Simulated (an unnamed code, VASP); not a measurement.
Si3N4 in VASP and in the unnamed code

```xyz
14
Lattice="7.6080 0.0000 0.0000 -3.8040 6.5887 0.0000 0.0000 0.0000 2.9110" Properties=species:S:1:pos:R:3 pbc="T T T"
Si    5.1826    1.1501    0.7278
Si    1.5953    5.0633    2.1833
Si    4.0207    3.9132    0.7278
Si   -1.3786    5.4386    2.1833
Si    2.2087    1.5254    0.7278
Si   -0.2167    2.6755    2.1833
N    -1.0242    2.1759    0.7278
N     5.2116    0.2010    2.1833
N     2.4317    4.6138    0.7278
N     4.8282    4.4129    2.1833
N    -1.4076    6.3878    0.7278
N     1.3723    1.9749    2.1833
N     3.8040    2.1962    0.7278
N     0.0000    4.3925    2.1833
```

Alike in both runs: task relaxation of the atoms; functional PBE; k mesh 3 × 3 × 7; no spin polarisation.

```csv
,VASP,unnamed code
version,VASP 6.6.1,unnamed code
potentials or method,"VASP PAW PBE potentials, release 64 (Si, N)","scalar-relativistic, plane waves, PAW"
plane-wave cutoff (eV),520,420
occupations,"gaussian, width 0.01 eV",fixed
valence electrons in the cell,64,64
```

The unnamed code gave:

| Item | Value |
| --- | --- |
| gap on the k mesh at the Fermi level, each at its own relaxed structure (eV) | 4.31 |

Problem. Which values does VASP return?

Solution. gap on the k mesh at the Fermi level, each at its own relaxed structure (eV): 4.30.

The unnamed code's warnings: stress scf threshold loose.

Cost of the runs:

- unnamed code: 8.8 s of wall time on 4 threads of an Arm Neoverse V1, started by `dft run input.yaml --threads 4 --pin off --max-ram 16384MiB --backend cpu --events-out ev --progress --plain --runs-dir out`.

Each run was timed once on a shared host, so it is rough. The unnamed code's time covers its whole relaxation, of 5 steps. The unnamed code was a development build. These times show the scale of the cost.
